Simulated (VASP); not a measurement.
CsNiSn: single point with PBE

The system is CsNiSn.

```
CELL_PARAMETERS angstrom
4.20673 0.00000 0.00000
0.00000 4.20673 0.00000
0.00000 0.00000 4.97019
ATOMIC_POSITIONS crystal
Cs 0.00000 0.00000 0.00000
Ni 0.50000 0.50000 0.50000
Sn 0.00000 0.00000 0.50000
```

The cell was generated, and may not be a known phase.

| Quantity | Value |
| --- | --- |
| Program | VASP 6.6.1 |
| Task | single point |
| Functional | PBE |
| Potentials or basis | VASP PAW PBE potentials, release 64 (Cs_sv, Ni, Sn_d) |
| Cutoff | 520 eV |
| k mesh | 4 × 4 × 4 |
| Occupations | gaussian, width 0.1 eV |
| Spin | collinear spin, ferromagnetic start |
| Starting moments | [0.0, 2.0, 0.0] μB |
| Dipole correction | no |
| Further INCAR settings | ALGO = Normal; EDIFF = 1e-06; NBANDS = 28 |

| Item | Value |
| --- | --- |
| Pressure | 17.0 GPa |
| Net moment | 0.00 μB per cell |
| Valence electrons inside the program's atomic spheres | Cs 6.82; Ni 8.96; Sn 12.57 |

Stress tensor (GPa, compression positive):
```
-7.90  0.00  0.00
 0.00 -7.90  0.00
 0.00  0.00 66.89
```

Levels at points of the mesh, in eV from the Fermi level:
Spin up:
```
           k point  band 14  band 15  band 16  band 17  band 18  band 19
(0.00, 0.00, 0.00)    -0.72    -0.72    -0.09     0.98     0.98     1.96
(0.50, 0.00, 0.00)    -0.77    -0.72    -0.68     1.02     1.12     3.04
(0.50, 0.50, 0.00)    -0.97    -0.97    -0.71    -0.53    -0.52     2.70
(0.00, 0.00, 0.50)    -0.67    -0.67    -0.67    -0.67    -0.58     0.02
(0.50, 0.00, 0.50)    -0.76    -0.75    -0.61     0.25     1.28     2.07
(0.50, 0.50, 0.50)    -0.76    -0.71    -0.57    -0.30    -0.01     0.11
```
Spin down:
```tsv
k point	band 12	band 13	band 14	band 15	band 16	band 17	band 18	band 19	band 20	band 21
(0.00, 0.00, 0.00)	-1.25	-0.98	-0.72	-0.72	-0.09	0.98	0.98	1.96	2.68	4.35
(0.50, 0.00, 0.00)	-1.48	-0.79	-0.77	-0.72	-0.68	1.02	1.12	3.04	3.13	4.15
(0.50, 0.50, 0.00)	-1.54	-1.54	-0.97	-0.97	-0.71	-0.54	-0.52	2.70	2.70	4.43
(0.00, 0.00, 0.50)	-1.07	-0.97	-0.68	-0.68	-0.67	-0.67	-0.58	0.02	2.06	2.35
(0.50, 0.00, 0.50)	-1.85	-1.26	-0.76	-0.75	-0.61	0.25	1.28	2.07	2.08	4.39
(0.50, 0.50, 0.50)	-3.01	-0.76	-0.76	-0.71	-0.57	-0.30	-0.01	0.11	0.21	6.18
```

Run time: 49 s on 1 thread of AMD EPYC 9R45 96-Core Processor (Zen 5) (shared host), peak memory 0.24 GiB.

Caveat: the k points lie up to 0.37 Å⁻¹ apart; the moments typed at the start vanished in this run; spin-orbit coupling is left out, which moves the levels of the heavy elements.
